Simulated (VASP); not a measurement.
Cu3Mo2, 5 atoms in the cell. Symmetry: Pm-3m, No. 221, cubic system. The conventional cell has a = 4.489 Å, b = 4.489 Å, c = 4.489 Å, α = 90.00°, β = 90.00°, γ = 90.00°. Cu (site symmetry 4/mmm) has 2 Mo at 2.24 Å within 3.0 Å. Mo (site symmetry m-3m) has 12 Cu at 3.17 Å and 8 Mo at 3.89 Å within 4.2 Å. Within 3.0 Å of Mo (site symmetry m-3m) lie 6 Cu at 2.24 Å. The cell was generated, and may not be a known phase.

- Program: VASP 6.6.1
- Task: single point
- Functional: PBE
- Potentials or basis: VASP PAW PBE potentials, release 64 (Cu, Mo_sv)
- Cutoff: 600 eV
- k mesh: 4 × 4 × 4
- Occupations: gaussian, width 0.2 eV
- Spin: no spin polarisation
- Dipole correction: no
- Further INCAR settings: ALGO = Normal; EDIFF = 1e-06; NBANDS = 38

Potentials or basis: VASP PAW PBE potentials, release 64 (Cu, Mo_sv).

The run is started by

```bash
$ cat potpaw_PBE.64/Cu/POTCAR potpaw_PBE.64/Mo_sv/POTCAR > POTCAR
$ mpirun -np 1 vasp_std > vasp.out
```

Hardware: 1 thread of Intel Xeon 8481C (shared host).

Question: Estimate the wall time of this run.

Answer: It took 45 s on 1 thread of Intel Xeon 8481C (shared host), peak memory 0.22 GiB. Counts: scf iterations 16, k points 10.
